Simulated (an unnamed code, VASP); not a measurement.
Two plane-wave programs on Mg3Te

```xyz
4
Lattice="-2.2234 2.3085 5.5587 2.2234 -2.2233 5.5242 2.2234 2.2233 -5.5242" Properties=species:S:1:pos:R:3 pbc="T T T"
Mg   -0.1457    0.0426    5.5414
Mg    0.0439    2.2636    2.9733
Mg    2.2673    0.0449    2.5854
Te    0.0578    0.0000    0.0000
```

Alike in both runs: task single point; functional PBE; k mesh 12 × 12 × 12; occupations gaussian, width 0.1 eV; no spin polarisation.

|  | VASP | unnamed code |
| --- | --- | --- |
| version | VASP 6.6.1 | unnamed code |
| potentials or method | VASP PAW PBE potentials, release 64 (Mg, Te) | scalar-relativistic, plane waves, PAW |
| plane-wave cutoff (eV) | 520 | 420 |
| valence electrons in the cell | 12 | 46 |

|  | VASP | unnamed code | unnamed code less VASP |
| --- | --- | --- | --- |
| gap on the k mesh at the Fermi level (eV) | none | none | - |
| pressure (GPa) | -3.6 | -3.5 | +0.09 |
| traceless stress, the component that is largest in VASP (GPa) | -0.96 | -0.97 | -0.008 |
| rms of the force components (eV/Å) | 0.066 | 0.066 | 0.0000 |

Atom by atom the forces differ by 0.001 eV/Å (rms over components). A gap of «none» marks a metal or a gap that the smearing closes. VASP's potentials hold 12 valence electrons a cell and the unnamed code's 46, so a difference there can come from the potentials and not from the codes.

Neither program's run includes spin-orbit coupling.
